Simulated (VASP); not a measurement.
# InAs in VASP: further runs

The runs below take InAs through single point, relaxation of the atoms, with PBE.

All numbers are computed with VASP 6.6.1; they aren't measurements. Logs are shortened: lines on timing, memory, paths and dates and some standing lists are left out, and cuts for length are marked.

## 1. The cell of the first run

The cell holds a slab with vacuum, 4 atoms: a = 4.375 Å, b = 6.187 Å, c = 18.187 Å, α = 90.00°, β = 90.00°, γ = 90.00°.

## 2. Single point, PBE

INCAR

```
SYSTEM = InAs
  ALGO = Normal
  DIPOL = 0.5 0.5 0.500
  EDIFF = 1E-7
  ENCUT = 520
  GGA = PE
  IDIPOL = 3
  ISIF = 2
  ISMEAR = -1
  LASPH = .True.
  LCHARG = .True.
  LDIPOL = .True.
  LELF = .True.
  LREAL = .False.
  LVACPOTAV = .True.
  LVHAR = .True.
  LWAVE = .False.
  NBANDS = 26
  NELM = 80
  PREC = Accurate
  SIGMA = 0.02
```

KPOINTS

```
k-points
0
Gamma
  6 4 1
  0 0 0
```

POSCAR

```
InAs
1.0
    4.3748353789      0.0000000000      0.0000000000
    0.0000000000      6.1869515260      0.0000000000
    0.0000000000      0.0000000000     18.1874000000
In As
2 2
Direct
    0.0000000000      0.8750000000      0.4398644751
    0.5000000000      0.3750000000      0.5601355249
    0.5000000000      0.6250000000      0.4398644751
    0.0000000000      0.1250000000      0.5601355249
```

Potentials or basis: VASP PAW PBE potentials, release 64 (In_d, As).

The run is started by

```
$ cat potpaw_PBE.64/In_d/POTCAR potpaw_PBE.64/As/POTCAR > POTCAR
$ mpirun -np 1 vasp_std > vasp.out
```

OUTCAR:

```text
SYSTEM = InAs
   EDIFF = 1E-7
   ENCUT = 520
   GGA = PE
   ISIF = 2
   ISMEAR = -1
   LASPH = .True.
   LREAL = .False.
   NELM = 80
   PREC = Accurate

 ion  position               nearest neighbor table
   1  0.000  0.875  0.440-   3 2.68   3 2.68   4 2.68
   2  0.500  0.375  0.560-   4 2.68   4 2.68   3 2.68
   3  0.500  0.625  0.440-   1 2.68   1 2.68   2 2.68
   4  0.000  0.125  0.560-   2 2.68   2 2.68   1 2.68

  LATTYP: Found a simple orthorhombic cell.
 ALAT       =     4.3748353789
 B/A-ratio  =     1.4142135624
 C/A-ratio  =     4.1572764287

  Lattice vectors:

 A1 = (   4.3748353789,   0.0000000000,   0.0000000000)
 A2 = (   0.0000000000,   6.1869515260,   0.0000000000)
 A3 = (   0.0000000000,   0.0000000000,  18.1874000000)

Analysis of symmetry for initial positions (statically):
=====================================================================
 Subroutine PRICEL returns:
 Original cell was already a primitive cell.

 Routine SETGRP: Setting up the symmetry group for a
 simple orthorhombic supercell.

 Subroutine GETGRP returns: Found  4 space group operations
 (whereof  2 operations were pure point group operations)
 out of a pool of  8 trial point group operations.

The static configuration has the point symmetry C_1h.
 The point group associated with its full space group is C_2v.

Analysis of symmetry for dynamics (positions and initial velocities):
=====================================================================
 Subroutine PRICEL returns:
 Original cell was already a primitive cell.

 Routine SETGRP: Setting up the symmetry group for a
 simple orthorhombic supercell.

 Subroutine GETGRP returns: Found  4 space group operations
 (whereof  2 operations were pure point group operations)
 out of a pool of  8 trial point group operations.

The dynamic configuration has the point symmetry C_1h.
 The point group associated with its full space group is C_2v.

 Subroutine INISYM returns: Found  4 space group operations
 (whereof  2 operations are pure point group operations),
 and found     1 'primitive' translations

----------------------------------------------------------------------------------------

                                     Primitive cell

  volume of cell :     492.2764

  direct lattice vectors                    reciprocal lattice vectors
     4.374835379  0.000000000  0.000000000     0.228580030  0.000000000  0.000000000
     0.000000000  6.186951526  0.000000000     0.000000000  0.161630489  0.000000000
     0.000000000  0.000000000 18.187400000     0.000000000  0.000000000  0.054983120

  length of vectors
     4.374835379  6.186951526 18.187400000     0.228580030  0.161630489  0.054983120

  position of ions in fractional coordinates (direct lattice)
     0.000000000  0.875000000  0.439864475
     0.500000000  0.375000000  0.560135525
     0.500000000  0.625000000  0.439864475
     0.000000000  0.125000000  0.560135525

  ion indices of the primitive-cell ions
   primitive index   ion index
                 1           1
                 2           2
                 3           3
                 4           4

----------------------------------------------------------------------------------------

 KPOINTS: k-points

Automatic generation of k-mesh.
 Grid dimensions read from file:
 generate k-points for:    6    4    1

 Generating k-lattice:

  Cartesian coordinates                     Fractional coordinates (reciprocal lattice)
     0.038096672  0.000000000  0.000000000     0.166666667  0.000000000  0.000000000
     0.000000000  0.040407622  0.000000000     0.000000000  0.250000000  0.000000000
     0.000000000  0.000000000  0.054983120     0.000000000  0.000000000  1.000000000

  Length of vectors
     0.038096672  0.040407622  0.054983120

  Shift w.r.t. Gamma in fractional coordinates (k-lattice)
     0.000000000  0.000000000  0.000000000

 Subroutine IBZKPT returns following result:
 ===========================================

 Found     12 irreducible k-points:

 Following reciprocal coordinates:
            Coordinates               Weight
  0.000000  0.000000  0.000000      1.000000
  0.166667  0.000000  0.000000      2.000000
  0.333333  0.000000  0.000000      2.000000
  0.500000  0.000000  0.000000      1.000000
  0.000000  0.250000  0.000000      2.000000
  0.166667  0.250000  0.000000      4.000000
  0.333333  0.250000  0.000000      4.000000
  0.500000  0.250000  0.000000      2.000000
  0.000000  0.500000  0.000000      1.000000
  0.166667  0.500000  0.000000      2.000000
  0.333333  0.500000  0.000000      2.000000
  0.500000  0.500000  0.000000      1.000000
   k-points           NKPTS =     12   k-points in BZ     NKDIM =     12   number of bands    NBANDS=     26
   number of dos      NEDOS =    301   number of ions     NIONS =      4
   total plane-waves  NPLWV = 241920
   dimension x,y,z NGX =    36 NGY =   48 NGZ =  140
   dimension x,y,z NGXF=    72 NGYF=   96 NGZF=  280
   ions per type =               2   2
   NGX,Y,Z   is equivalent  to a cutoff of  13.68, 12.90, 12.80 a.u.
   NGXF,Y,Z  is equivalent  to a cutoff of  27.36, 25.80, 25.59 a.u.
 SYSTEM =  InAs
   PREC   = accura    normal or accurate (medium, high low for compatibility)
   ISTART =      0    job   : 0-new  1-cont  2-samecut
   ICHARG =      2    charge: 1-file 2-atom 10-const
   ISPIN  =      1    spin polarized calculation?
   LNONCOLLINEAR =      F non collinear calculations
   LSORBIT =      F    spin-orbit coupling
   LASPH  =      T    aspherical Exc in radial PAW
   ENCUT  =  520.0 eV  38.22 Ry    6.18 a.u.   8.13 11.50 33.82*2*pi/ulx,y,z
   NELM   =     80;   NELMIN=  2; NELMDL= -5     # of ELM steps
   EDIFF  = 0.1E-06   stopping-criterion for ELM
   LREAL  =      F    real-space projection
   EDIFFG = 0.1E-05   stopping-criterion for IOM
   NSW    =      0    number of steps for IOM
   IBRION =     -1    ionic relax: 0-MD 1-quasi-New 2-CG
   NFREE  =      0    steps in history (QN), initial steepest desc. (CG)
   ISIF   =      2    stress and relaxation
   ISYM   =      2    0-nonsym 1-usesym 2-fastsym
   POTIM  = 0.5000    time-step for ionic-motion
   TEBEG  =    0.0;   TEEND  =   0.0 temperature during run
   PSTRESS=    0.0 pullay stress
   NELECT =      36.0000    total number of electrons
   NUPDOWN=      -1.0000    fix difference up-down
   EMIN   =  10.00;   EMAX   =-10.00  energy-range for DOS
   EFERMI =   0.00;   METHOD = LEGACY
   ISMEAR =    -1;   SIGMA  =   0.02  broadening in eV -4-tet -1-fermi 0-gaus
   EFERMI_NEDOS =   21; number of points for ismear=-14 and -15
   IALGO  =     38    algorithm
   IMIX   =      4    mixing-type and parameters
     AMIX     =   0.40;   BMIX     =  1.00
     AMIX_MAG =   1.60;   BMIX_MAG =  1.00
  volume/ion in A,a.u.               =     123.07       830.51
  Fermi-wavevector in a.u.,A,eV,Ry     =   0.684604  1.293714  6.376811  0.468682
  Thomas-Fermi vector in A             =   1.764305
   LORBIT       =      0    0 simple, 1 ext, 2 COOP (PROOUT), +10 PAW based schemes
   GGA     = PE    functional components
   LHFCALC =     F    Hartree Fock is set to
   AEXX    =    0.0000 exact exchange contribution
   IVDW    =     0    specifies the selected vdW correction
   LEPSILON=     F    determine dielectric tensor
   LRPA    =     F    only Hartree local field effects (RPA)
 non-spin polarized calculation
  energy-cutoff  :      520.00
  volume of cell :      492.28
 maximum number of plane-waves:     13304
 NGX is ok and might be reduce to    36
   NGX = 17   NGY = 23   NGZ = 67

 number of electron      35.9999986 magnetization

 dipolmoment           0.000000      0.000000     -0.000000 electrons x Angstroem

 Free energy of the ion-electron system (eV)
  ---------------------------------------------------
  ext. energy  EPLUGINS =         0.00000000
  ---------------------------------------------------
  free energy    TOTEN  =       -13.30701233 eV

  energy without entropy =      -13.30701233  energy(sigma->0) =      -13.30701233

 E-fermi :  -2.2452     XC(G=0):  -2.9019

 val. band max:       -2.6750774840   @ k =   0.0000   0.0000   0.0000
 cond. band min:      -1.7002911986   @ k =   0.0000   0.0000   0.0000
 fundamental gap:      0.9747862855
 Fermi energy:        -2.2452396876

 k-point     1 :       0.0000    0.0000    0.0000
  band No.  band energies     occupation
      1     -16.8784      2.00000
      2     -16.8260      2.00000
      3     -16.8110      2.00000
      4     -16.7820      2.00000
      5     -16.7570      2.00000
      6     -16.7514      2.00000
[... 18 lines left out ...]
     25       2.2666      0.00000
     26       2.3254      0.00000

 k-point     2 :       0.1667    0.0000    0.0000
  band No.  band energies     occupation
      1     -16.8742      2.00000
      2     -16.8269      2.00000
      3     -16.8074      2.00000
      4     -16.7880      2.00000
      5     -16.7582      2.00000
      6     -16.7582      2.00000
[... 18 lines left out ...]
     25       2.1230      0.00000
     26       2.4221      0.00000

 k-point     3 :       0.3333    0.0000    0.0000
  band No.  band energies     occupation
      1     -16.8670      2.00000
      2     -16.8401      2.00000
      3     -16.7990      2.00000
      4     -16.7924      2.00000
      5     -16.7671      2.00000
      6     -16.7619      2.00000
[... 224 lines left out ...]
 k-point    11 :       0.3333    0.5000    0.0000
  band No.  band energies     occupation
      1     -16.8501      2.00000
      2     -16.8501      2.00000
      3     -16.7933      2.00000
      4     -16.7933      2.00000
      5     -16.7686      2.00000
      6     -16.7686      2.00000
[... 18 lines left out ...]
     25       3.1241      0.00000
     26       3.1241      0.00000

 k-point    12 :       0.5000    0.5000    0.0000
  band No.  band energies     occupation
      1     -16.8517      2.00000
      2     -16.8517      2.00000
      3     -16.7923      2.00000
      4     -16.7923      2.00000
      5     -16.7714      2.00000
      6     -16.7714      2.00000
[... 18 lines left out ...]
     25       3.3416      0.00000
     26       3.3416      0.00000

------------------------ aborting loop because EDIFF is reached ----------------------------------------

  FORCE on cell =-STRESS in cart. coord.  units (eV):
  Direction    XX          YY          ZZ          XY          YZ          ZX
  --------------------------------------------------------------------------------------
  -------------------------------------------------------------------------------------
  Total       -1.2053660     -1.6847578     -0.8813584      0.0000000      0.0000000      0.0000000
  in kB       -3.9230194     -5.4832623     -2.8684949      0.0000000      0.0000000      0.0000000
  external PRESSURE =      -4.0915922 kB  Pullay stress =       0.0000000 kB

 VOLUME and BASIS-vectors are now :
 -----------------------------------------------------------------------------
  energy-cutoff  :      520.00
  volume of cell :      492.28
      direct lattice vectors                 reciprocal lattice vectors
     4.374835379  0.000000000  0.000000000     0.228580030  0.000000000  0.000000000
     0.000000000  6.186951526  0.000000000     0.000000000  0.161630489  0.000000000
     0.000000000  0.000000000 18.187400000     0.000000000  0.000000000  0.054983120

 POSITION                                       TOTAL-FORCE (eV/Angst)
 -----------------------------------------------------------------------------------
      0.00000      5.41358      7.99999         0.000000     -0.316808      0.789707
      2.18742      2.32011     10.18741         0.000000     -0.316808     -0.789707
      2.18742      3.86684      7.99999         0.000000      0.316808     -0.396850
      0.00000      0.77337     10.18741         0.000000      0.316808      0.396850
 -----------------------------------------------------------------------------------
    total drift:                                0.000000     -0.000011      0.000000

  FREE ENERGIE OF THE ION-ELECTRON SYSTEM (eV)
  ---------------------------------------------------
  free  energy   TOTEN  =       -13.3070123347 eV

  energy  without entropy=      -13.3070123347  energy(sigma->0) =      -13.30701233

 vacuum level on the upper side and lower side of the slab         1.973         1.973
```

It took 2.9 min on 1 thread of Intel Xeon Platinum 8488C (Sapphire Rapids), shared host; peak memory 0.6 GiB.

What came out:

```yaml
Free_energy: -13.3070 eV
Largest_force: 0.851 eV/Å
Band_gap_on_the_k_mesh: 0.97 eV
```

Forces on the atoms (eV/Å):
```
In   0.000 -0.317  0.790
In   0.000 -0.317 -0.790
As   0.000  0.317 -0.397
As   0.000  0.317  0.397
```

Caveat: spin-orbit coupling is left out, which moves the levels of the heavy elements.

(Part 1 of 2 ends here.)
